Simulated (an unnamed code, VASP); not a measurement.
**Sn3PbS4 in VASP and in the unnamed code**

```
Sn Pb S
1.0
    -1.20260   -0.00049    4.00886
    -6.24560    4.14450   -0.05194
    -6.25396   -4.15633   -0.05386
Sn Pb S
3 1 4
Direct
  0.05641 0.01130 0.50505
  0.39907 0.99495 0.99344
  0.05328 0.50319 0.01169
  0.39970 0.50483 0.50230
  0.93654 0.72734 0.21719
  0.60818 0.77640 0.77690
  0.60826 0.27571 0.27676
  0.93615 0.21739 0.72777
```

Change from the starting cell: cell x1, atoms moved at random (sigma 0.05 Å) and cell strained at random (1.5 %), then relaxed without symmetry.

Alike in both runs: functional PBE; k mesh 4 × 2 × 2; occupations gaussian, width 0.1 eV; no spin polarisation.

The unnamed code relaxed the structure, and its values are those at the end. VASP's run is a single point on that final structure, the one shown.

```csv
,VASP,unnamed code
version,VASP 6.6.1,unnamed code
potentials or method,"VASP PAW PBE potentials, release 64 (Sn_d, Pb_d, S)","scalar-relativistic, plane waves, PAW"
plane-wave cutoff (eV),520,420
valence electrons in the cell,80,80
```

|  | VASP | unnamed code | unnamed code less VASP |
| --- | --- | --- | --- |
| gap on the k mesh at the Fermi level (eV) | 0.65 | 0.66 | +0.009 |
| least direct gap on the mesh (eV) | 0.96 | 0.97 | +0.011 |
| pressure (GPa) | 0.0 | 0.1 | +0.05 |
| rms of the force components (eV/Å) | 0.010 | 0.010 | -0.0004 |

The k mesh is coarse, so the values compare programs but aren't converged. Spin-orbit coupling is off throughout.

Time and hardware:

|  | VASP | unnamed code |
| --- | --- | --- |
| wall time | not given | 26 s |
| run on | 1 core | 4 threads |
| processor | Intel Xeon 6975P-C (Granite Rapids) | Arm Neoverse N1 |
| launch command | `mpirun -np 1 vasp_std > vasp.out` | `dft run input.yaml --threads 4 --pin off --max-ram 8192MiB --backend cpu --events-out ev --progress --plain --runs-dir out` |

Each time is that of a single run on a host shared with other jobs, which can slow it. The unnamed code's time covers its whole relaxation, of 6 steps. The unnamed code was a development build. These times show the scale of the cost.
